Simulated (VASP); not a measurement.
MgAu4Se4Cl4O12:

```
Mg Se Au Cl O
1.0
     4.91367    0.00000    0.00000
    -0.06592   10.24228    0.00000
    -0.70967   -2.23680   10.97576
Mg Se Au Cl O
1 4 4 4 12
Cartesian
  1.6664 5.6904 9.2125
  1.0122 0.8741 3.0614
  3.4077 0.4852 9.8998
  0.6382 6.9640 1.1219
  3.8711 7.2310 7.7343
  4.7332 3.8127 1.9304
  -0.0312 9.9819 0.0675
  3.9225 3.9619 9.0391
  4.4410 -0.8329 5.4837
  2.2078 4.0108 7.5016
  1.2879 4.5753 3.5310
  3.1609 7.5843 4.7261
  0.7514 1.0068 6.1361
  1.4025 0.1478 1.5211
  0.5527 4.5736 10.4423
  4.5895 1.9491 2.7151
  4.3001 8.1470 0.8463
  4.4102 5.6636 1.1337
  -0.2055 -0.6944 10.3261
  3.4411 3.1321 0.5050
  0.5588 6.9453 8.1639
  -0.0262 -0.4538 3.5567
  -0.3780 1.6591 9.5327
  3.0411 7.2614 9.3714
  3.9438 -1.2849 7.4159
```

Base run:

- Program: VASP 6.6.1
- Functional: r2SCAN
- Potentials or basis: VASP PAW PBE potentials, release 64 (Mg, Se, Au, Cl, O)
- Cutoff: 520 eV
- k mesh: 6 × 3 × 3
- Occupations: fermi-dirac, width 0.05 eV
- Spin: no spin polarisation

Its results: band gap on the k mesh 1.20 eV (least direct gap 1.30 eV); pressure -3.3 GPa; largest force 0.909 eV/Å.

Question: The run is repeated on the same cell with these changes: functional from r2SCAN to PBE. What comes out?

Answer: Band gap on the k mesh 1.07 eV (least direct gap 1.16 eV); pressure -0.5 GPa; largest force 0.232 eV/Å.

Caveats: spin-orbit coupling is left out, which moves the levels of the heavy elements; the cell stands under tension (at least some runs); the PAW data sets were made with another functional, which shifts forces and pressure a little (at least some runs).

A k mesh can miss the band edges.

Cost: of two timed runs behind this (inputs of 25 atoms), the shorter took 1.7 min of wall time and the longer 3.8 min, on one NVIDIA H100 GPU, with one MPI rank of Intel Xeon 8481C. Launch command: `mpirun -np 1 vasp_std > vasp.out`. The hosts were shared, so the times are rough.
